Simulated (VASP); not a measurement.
# MoSe2 in VASP: further runs

MoSe2 is run at these levels: PBE+D3(BJ); tasks: single point.

All numbers are computed with VASP 6.6.1; they aren't measurements. Logs are shortened: lines on timing, memory, paths and dates and some standing lists are left out, and cuts for length are marked.

**1. The cell of the first run**

The cell holds a slab with vacuum, 3 atoms: a = 3.126 Å, b = 3.126 Å, c = 32.000 Å, α = 90.00°, β = 90.00°, γ = 120.00°.

**2. Single point, PBE+D3(BJ)**

INCAR reads:

```
ALGO     = Normal         # electronic algorithm
DIPOL    = 0.5 0.5 0.500
EDIFF    = 1E-6           # SCF threshold, eV
ENCUT    = 400            # plane-wave cutoff, eV
GGA      = PE             # functional
GGA_COMPAT= F            
IDIPOL   = 3            
ISIF     = 2              # what is computed and relaxed
ISMEAR   = 0              # smearing method
IVDW     = 12             # dispersion correction
LASPH    = T              # aspherical terms in the spheres
LCHARG   = F              # write CHGCAR
LDIPOL   = T            
LREAL    = F              # projectors in reciprocal space
LWAVE    = F              # write WAVECAR
NBANDS   = 20             # bands
NELM     = 120            # most SCF steps
NELMDL   = -8           
PREC     = Accurate       # precision mode
SIGMA    = 0.1            # smearing width, eV
```

KPOINTS reads:

```
k-points
0
Gamma
  15 15 1
```

POSCAR reads:

```
MoSe2
1.0
    3.1260000000      0.0000000000      0.0000000000
   -1.5630000000      2.7071954122      0.0000000000
    0.0000000000      0.0000000000     32.0000000000
Mo Se
1 2
Direct
    0.0000000000      0.0000000000      0.5000000000
    0.3333333333      0.6666666667      0.5507187500
    0.6666666667      0.3333333333      0.4492812500
```

Potentials or basis: VASP PAW PBE potentials, release 64 (Mo_sv, Se).

Run with:

```bash
$ cat potpaw_PBE.64/Mo_sv/POTCAR potpaw_PBE.64/Se/POTCAR > POTCAR
$ mpirun -np 1 vasp_std > vasp.out
```

OUTCAR:

```text
EDIFF = 1E-6
   ENCUT = 400
   GGA = PE
   ISIF = 2
   ISMEAR = 0
   IVDW = 12
   LASPH = T
   LREAL = F
   NELM = 120
   NELMDL = -8
   PREC = Accurate
 IVDW          = 12

 ion  position               nearest neighbor table
   1  0.000  0.000  0.500-   2 2.43   3 2.43   2 2.43   3 2.43   3 2.43   2 2.43
   2  0.333  0.667  0.551-   1 2.43   1 2.43   1 2.43
   3  0.667  0.333  0.449-   1 2.43   1 2.43   1 2.43

  LATTYP: Found a hexagonal cell.
 ALAT       =     3.1260000000
 C/A-ratio  =    10.2367242482

  Lattice vectors:

 A1 = (   3.1260000000,   0.0000000000,   0.0000000000)
 A2 = (  -1.5630000000,   2.7071954122,   0.0000000000)
 A3 = (   0.0000000000,   0.0000000000,  32.0000000000)

Analysis of symmetry for initial positions (statically):
=====================================================================
 Subroutine PRICEL returns:
 Original cell was already a primitive cell.

 Routine SETGRP: Setting up the symmetry group for a
 hexagonal supercell.

 Subroutine GETGRP returns: Found 12 space group operations
 (whereof 12 operations were pure point group operations)
 out of a pool of 24 trial point group operations.

The static configuration has the point symmetry D_3d.

Analysis of symmetry for dynamics (positions and initial velocities):
=====================================================================
 Subroutine PRICEL returns:
 Original cell was already a primitive cell.

 Routine SETGRP: Setting up the symmetry group for a
 hexagonal supercell.

 Subroutine GETGRP returns: Found 12 space group operations
 (whereof 12 operations were pure point group operations)
 out of a pool of 24 trial point group operations.

The dynamic configuration has the point symmetry D_3d.

 Subroutine INISYM returns: Found 12 space group operations
 (whereof 12 operations are pure point group operations),
 and found     1 'primitive' translations

----------------------------------------------------------------------------------------

                                     Primitive cell

  volume of cell :     270.8062

  direct lattice vectors                    reciprocal lattice vectors
     3.126000000  0.000000000  0.000000000     0.319897633  0.184692984  0.000000000
    -1.563000000  2.707195412  0.000000000     0.000000000  0.369385969  0.000000000
     0.000000000  0.000000000 32.000000000     0.000000000  0.000000000  0.031250000

  length of vectors
     3.126000000  3.126000000 32.000000000     0.369385969  0.369385969  0.031250000

  position of ions in fractional coordinates (direct lattice)
     0.000000000  0.000000000  0.500000000
     0.333333333  0.666666667  0.550718750
     0.666666667  0.333333333  0.449281250

  ion indices of the primitive-cell ions
   primitive index   ion index
                 1           1
                 2           2
                 3           3

----------------------------------------------------------------------------------------

 KPOINTS: k-points

Automatic generation of k-mesh.
 Grid dimensions read from file:
 generate k-points for:   15   15    1

 Generating k-lattice:

  Cartesian coordinates                     Fractional coordinates (reciprocal lattice)
     0.021326509  0.012312866  0.000000000     0.066666667  0.000000000  0.000000000
     0.000000000  0.024625731  0.000000000     0.000000000  0.066666667  0.000000000
     0.000000000  0.000000000  0.031250000     0.000000000  0.000000000  1.000000000

  Length of vectors
     0.024625731  0.024625731  0.031250000

  Shift w.r.t. Gamma in fractional coordinates (k-lattice)
     0.000000000  0.000000000  0.000000000

 Subroutine IBZKPT returns following result:
 ===========================================

 Found     27 irreducible k-points:

 Following reciprocal coordinates:
            Coordinates               Weight
  0.000000  0.000000  0.000000      1.000000
  0.066667  0.000000  0.000000      6.000000
  0.133333  0.000000  0.000000      6.000000
  0.200000 -0.000000  0.000000      6.000000
  0.266667  0.000000  0.000000      6.000000
  0.333333  0.000000  0.000000      6.000000
[... 16 lines left out ...]
  0.333333  0.200000  0.000000     12.000000
  0.400000  0.200000  0.000000      6.000000
 [... further k-points ...]
   k-points           NKPTS =     27   k-points in BZ     NKDIM =     27   number of bands    NBANDS=     20
   number of dos      NEDOS =    301   number of ions     NIONS =      3
   total plane-waves  NPLWV =  84000
   dimension x,y,z NGX =    20 NGY =   20 NGZ =  210
   dimension x,y,z NGXF=    40 NGYF=   40 NGZF=  420
   ions per type =               1   2
   NGX,Y,Z   is equivalent  to a cutoff of  10.64, 10.64, 10.91 a.u.
   NGXF,Y,Z  is equivalent  to a cutoff of  21.27, 21.27, 21.82 a.u.
 SYSTEM =  unknown system
   PREC   = accura    normal or accurate (medium, high low for compatibility)
   ISTART =      0    job   : 0-new  1-cont  2-samecut
   ICHARG =      2    charge: 1-file 2-atom 10-const
   ISPIN  =      1    spin polarized calculation?
   LNONCOLLINEAR =      F non collinear calculations
   LSORBIT =      F    spin-orbit coupling
   LASPH  =      T    aspherical Exc in radial PAW
   ENCUT  =  400.0 eV  29.40 Ry    5.42 a.u.   5.10  5.10 52.18*2*pi/ulx,y,z
   NELM   =    120;   NELMIN=  2; NELMDL= -8     # of ELM steps
   EDIFF  = 0.1E-05   stopping-criterion for ELM
   LREAL  =      F    real-space projection
[... 7 lines left out ...]
   TEBEG  =    0.0;   TEEND  =   0.0 temperature during run
   PSTRESS=    0.0 pullay stress
   NELECT =      26.0000    total number of electrons
   NUPDOWN=      -1.0000    fix difference up-down
   EMIN   =  10.00;   EMAX   =-10.00  energy-range for DOS
   EFERMI =   0.00;   METHOD = LEGACY
   ISMEAR =     0;   SIGMA  =   0.10  broadening in eV -4-tet -1-fermi 0-gaus
   EFERMI_NEDOS =   21; number of points for ismear=-14 and -15
   IALGO  =     38    algorithm
   IMIX   =      4    mixing-type and parameters
     AMIX     =   0.40;   BMIX     =  1.00
     AMIX_MAG =   1.60;   BMIX_MAG =  1.00
  volume/ion in A,a.u.               =      90.27       609.16
  Fermi-wavevector in a.u.,A,eV,Ry     =   0.749629  1.416594  7.645709  0.561944
  Thomas-Fermi vector in A             =   1.846193
   LORBIT       =      0    0 simple, 1 ext, 2 COOP (PROOUT), +10 PAW based schemes
   GGA     = PE    functional components
   LHFCALC =     F    Hartree Fock is set to
   AEXX    =    0.0000 exact exchange contribution
   IVDW    =    12    specifies the selected vdW correction
   LEPSILON=     F    determine dielectric tensor
   LRPA    =     F    only Hartree local field effects (RPA)
 non-spin polarized calculation
 Gauss-broadening in eV      SIGMA  =   0.10
  energy-cutoff  :      400.00
  volume of cell :      270.81
 maximum number of plane-waves:      4951
   NGX = 11   NGY = 11   NGZ =105

 dipolmoment           0.000000      0.000000      0.000000 electrons x Angstroem

 number of electron      26.0000004 magnetization

 dipolmoment           0.000000      0.000000     -0.000000 electrons x Angstroem

 Free energy of the ion-electron system (eV)
  ---------------------------------------------------
  ext. energy  EPLUGINS =         0.00000000
  ---------------------------------------------------
  free energy    TOTEN  =       -18.62389848 eV

  energy without entropy =      -18.61927908  energy(sigma->0) =      -18.62158878

 E-fermi :  -1.8681     XC(G=0):  -2.6135

 val. band max:       -1.8837084585   @ k =   0.2000   0.2000   0.0000
 cond. band min:      -1.7573187089   @ k =   0.2667   0.2667   0.0000
 fundamental gap:      0.1263897496
 Fermi energy:        -1.8680736395

 k-point     1 :       0.0000    0.0000    0.0000
  band No.  band energies     occupation
      1     -63.4586      2.00000
      2     -37.7202      2.00000
      3     -37.4461      2.00000
      4     -37.4461      2.00000
      5     -17.8555      2.00000
      6     -16.6685      2.00000
[... 12 lines left out ...]
     19       2.2106      0.00000
     20       2.5932      0.00000

 k-point     2 :       0.0667    0.0000    0.0000
  band No.  band energies     occupation
      1     -63.4564      2.00000
      2     -37.7155      2.00000
      3     -37.4670      2.00000
      4     -37.4507      2.00000
      5     -17.7737      2.00000
      6     -16.6335      2.00000
[... 12 lines left out ...]
     19       2.1779      0.00000
     20       2.6860      0.00000

 k-point     3 :       0.1333    0.0000    0.0000
  band No.  band energies     occupation
      1     -63.4502      2.00000
      2     -37.7022      2.00000
      3     -37.5262      2.00000
      4     -37.4639      2.00000
      5     -17.5348      2.00000
      6     -16.5311      2.00000
[... 12 lines left out ...]
     19       2.4856      0.00000
     20       2.9607      0.00000

 k-point     4 :       0.2000   -0.0000    0.0000
  band No.  band energies     occupation
      1     -63.4411      2.00000
      2     -37.6828      2.00000
      3     -37.6124      2.00000
      4     -37.4833      2.00000
      5     -17.1595      2.00000
      6     -16.3691      2.00000
[... 12 lines left out ...]
     19       2.9816      0.00000
     20       3.4140      0.00000

 k-point     5 :       0.2667    0.0000    0.0000
  band No.  band energies     occupation
      1     -63.4306      2.00000
      2     -37.7115      2.00000
      3     -37.6587      2.00000
      4     -37.5055      2.00000
      5     -16.6939      2.00000
      6     -16.1512      2.00000
[... 12 lines left out ...]
     19       3.6337      0.00000
     20       4.0455      0.00000
[... 353 lines left out ...]
      6     -15.8856      2.00000
[... 12 lines left out ...]
     19       4.5498      0.00000
     20       5.0364      0.00000

 k-point    22 :       0.2667    0.2000    0.0000
  band No.  band energies     occupation
      1     -63.4107      2.00000
      2     -37.8247      2.00000
      3     -37.6235      2.00000
      4     -37.6101      2.00000
      5     -15.7235      2.00000
      6     -15.5487      2.00000
[... 12 lines left out ...]
     19       5.0478      0.00000
     20       5.3927      0.00000

 k-point    23 :       0.3333    0.2000    0.0000
  band No.  band energies     occupation
      1     -63.4056      2.00000
      2     -37.8516      2.00000
      3     -37.6473      2.00000
      4     -37.6050      2.00000
      5     -15.5881      2.00000
      6     -15.1866      2.00000
[... 12 lines left out ...]
     19       4.9511      0.00000
     20       5.7740      0.00000

 k-point    24 :       0.4000    0.2000    0.0000
  band No.  band energies     occupation
      1     -63.4038      2.00000
      2     -37.8606      2.00000
      3     -37.6578      2.00000
      4     -37.6014      2.00000
      5     -15.5391      2.00000
      6     -15.0441      2.00000
[... 12 lines left out ...]
     19       4.7557      0.00000
     20       6.3872      0.00000

 [... further k-points ...]

------------------------ aborting loop because EDIFF is reached ----------------------------------------

 vacuum level on the upper side and lower side of the slab       (xc-potential included)        -0.007        -0.007

 Edisp (eV)   -1.16556

 E8    (eV) :    -0.5360

  FORCE on cell =-STRESS in cart. coord.  units (eV):
  Direction    XX          YY          ZZ          XY          YZ          ZX
  --------------------------------------------------------------------------------------
  -------------------------------------------------------------------------------------
  Total       6.70100     6.70100     9.53335     0.00000     0.00000    -0.00000
  in kB      39.64530    39.64530    56.40239     0.00000     0.00000    -0.00000
  external pressure =       45.23 kB  Pullay stress =        0.00 kB

 VOLUME and BASIS-vectors are now :
 -----------------------------------------------------------------------------
  energy-cutoff  :      400.00
  volume of cell :      270.81
      direct lattice vectors                 reciprocal lattice vectors
     3.126000000  0.000000000  0.000000000     0.319897633  0.184692984  0.000000000
    -1.563000000  2.707195412  0.000000000     0.000000000  0.369385969  0.000000000
     0.000000000  0.000000000 32.000000000     0.000000000  0.000000000  0.031250000

 POSITION                                       TOTAL-FORCE (eV/Angst)
 -----------------------------------------------------------------------------------
      0.00000      0.00000     16.00000         0.000000      0.000000      0.000000
     -0.00000      1.80480     17.62300         0.000000      0.000000      2.976250
      1.56300      0.90240     14.37700        -0.000000     -0.000000     -2.976250
 -----------------------------------------------------------------------------------
    total drift:                               -0.000000     -0.000000      0.000000

  FREE ENERGIE OF THE ION-ELECTRON SYSTEM (eV)
  ---------------------------------------------------
  free  energy   TOTEN  =       -19.7894605003 eV

  energy  without entropy=      -19.7848411000  energy(sigma->0) =      -19.78715080

 vacuum level on the upper side and lower side of the slab         2.539         2.539
```

Wall time 4.4 min (1 thread of AMD EPYC 7R13, shared host); peak memory 0.3 GiB.

What came out:

```
Free energy                : -19.7895 eV
Largest force              : 2.976 eV/Å
Band gap on the k mesh     : zero (bands 13 and 14 overlap by 0.32 eV)
Dispersion energy per atom : -0.389 eV
```

Forces on the atoms (eV/Å):
```
Mo   0.000  0.000  0.000
Se   0.000  0.000  2.976
Se   0.000  0.000 -2.976
```

(Continued in part 2 of 2.)

The gap in the log of VASP goes by the Fermi energy; the results here count the filled bands.